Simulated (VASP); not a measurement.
A run of VASP 6.6.1 is set up as follows.

The input INCAR:

```
  ALGO = Normal
  EDIFF = 1E-6
  ENCUT = 840
  GGA = PE
  GGA_COMPAT = F
  ISIF = 2
  ISMEAR = 0
  ISPIN = 2
  LASPH = T
  LCHARG = F
  LORBIT = 11
  LREAL = F
  LWAVE = F
  MAGMOM = 0 1 1 1 1 1
  NBANDS = 33
  NELM = 200
  PREC = Accurate
  SIGMA = 0.1
```

KPOINTS

```
k-points
0
Gamma
  4 4 4
```

File POSCAR:

```
MgO5
1.0
    0.0000000000      3.7375123805      3.7375123805
    3.7375123805      0.0000000000      3.7375123805
    3.7375123805      3.7375123805      0.0000000000
Mg O
1 5
Direct
    0.0000000000      0.0000000000      0.0000000000
    0.1528759363      0.1528759363      0.1528759363
    0.1528759363      0.1528759363      0.5413721912
    0.1528759363      0.5413721912      0.1528759363
    0.5413721912      0.1528759363      0.1528759363
    0.5000000000      0.5000000000      0.5000000000
```

Potentials or basis: VASP PAW PBE potentials, release 64 (Mg_sv, O).

Launch:

```bash
$ cat potpaw_PBE.64/Mg_sv/POTCAR potpaw_PBE.64/O/POTCAR > POTCAR
$ mpirun -np 1 vasp_std > vasp.out
```

Task: Predict the largest force.

Result: 0.043 eV/Å.

Task: Predict the net moment.

Result: 8.00 μB per cell.

Task: Predict the band gap on the k mesh.

Result: Zero (filled and empty bands overlap).

Task: Estimate the pressure.

Result: 0.1 GPa.

Forces on the atoms (eV/Å):
```
Mg   0.000  0.000  0.000
O    0.025  0.025  0.025
O   -0.025 -0.025  0.025
O   -0.025  0.025 -0.025
O    0.025 -0.025 -0.025
O    0.000  0.000  0.000
```

Caveat: the k points lie up to 0.36 Å⁻¹ apart; semilocal functionals underestimate gaps, and a narrow one can read as zero.

Run time: the PBE single point behind this (6 atoms in its input) took 2.2 min on one MPI rank of Intel Xeon Platinum 8275CL (Skylake/Cascade Lake). The host was shared with other jobs, which can slow a run.
